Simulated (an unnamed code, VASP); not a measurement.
Given: the input of a run of the unnamed code on TePt.

Contents of input.yaml:

```yaml
crystal:
  lattice:
    - [0.0, 2.87302816, 2.87302816]
    - [2.87302816, 0.0, 2.87302816]
    - [2.87302816, 2.87302816, 0.0]
  atoms:
    - { symbol: Te, position: [0.75, 0.75, 0.75] }
    - { symbol: Pt, position: [0.0, 0.0, 0.0] }
hamiltonian:
  xc: pbe
  pseudopotentials: { kind: paw, paw: { folder: soft_1 } }
kpoints:
  mp_grid: { grid: [8, 8, 8] }
scf:
  occupations: { method: fermi_dirac, width: 0.05 }
output:
  forces: true
  stress: true
  eigenvalues: true
```

Potentials or basis: unnamed-code PAW soft_1.

Launch:

```bash
$ dft run input.yaml --threads 1 --pin off --max-ram 3584MiB --backend cpu --events-out ev --progress --plain --runs-dir out
```

Task: Set up the same calculation for VASP 6.6.1. Potentials there: VASP PAW PBE potentials, release 64 (Te, Pt).

Result: As run (the cutoff follows the program's own potentials):

File INCAR:

```
PREC = Accurate ; ENCUT = 500
EDIFF = 1E-6 ; ISMEAR = -1
SIGMA = 0.05 ; LREAL = F
LASPH = T ; NELM = 120
ALGO = Normal ; ISIF = 2
LWAVE = F ; LCHARG = T
GGA = PE ; LELF = T
LVHAR = T ; NBANDS = 15
GGA_COMPAT = F
```

File KPOINTS:

```
Automatic mesh
0
Gamma
  8 8 8
```

File POSCAR:

```
TePt
1.0
    0.0000000000      2.8730281600      2.8730281600
    2.8730281600      0.0000000000      2.8730281600
    2.8730281600      2.8730281600      0.0000000000
Te Pt
1 1
Direct
    0.7500000000      0.7500000000      0.7500000000
    0.0000000000      0.0000000000      0.0000000000
```

Potentials or basis: VASP PAW PBE potentials, release 64 (Te, Pt).

Launch:

```console
$ cat potpaw_PBE.64/Te/POTCAR potpaw_PBE.64/Pt/POTCAR > POTCAR
$ mpirun -np 1 vasp_std > vasp.out
```

Both were run:

|  | VASP | unnamed code | unnamed code less VASP |
| --- | --- | --- | --- |
| gap on the k mesh at the Fermi level (eV) | none | none | - |
| pressure (GPa) | 17.8 | 18.2 | +0.39 |

A gap of «none» marks a metal or a gap that the smearing closes. VASP's potentials hold 16 valence electrons a cell and the unnamed code's 34, so a difference there can come from the potentials and not from the codes.

Spin-orbit coupling is off throughout.

Run times:

|  | unnamed code | VASP |
| --- | --- | --- |
| wall time | 1.6 s | not given |
| run on | 1 thread | 1 core |
| processor | Intel Xeon at 2.3 GHz | Intel Xeon 6975P-C |
| launch command | `dft run input.yaml --threads 1 --pin off --max-ram 3584MiB --backend cpu --events-out ev --progress --plain --runs-dir out` | `mpirun -np 1 vasp_std > vasp.out` |

Each run was timed once on a shared host, so it is rough. A time includes anything else that the run computed. The unnamed code was a development build.
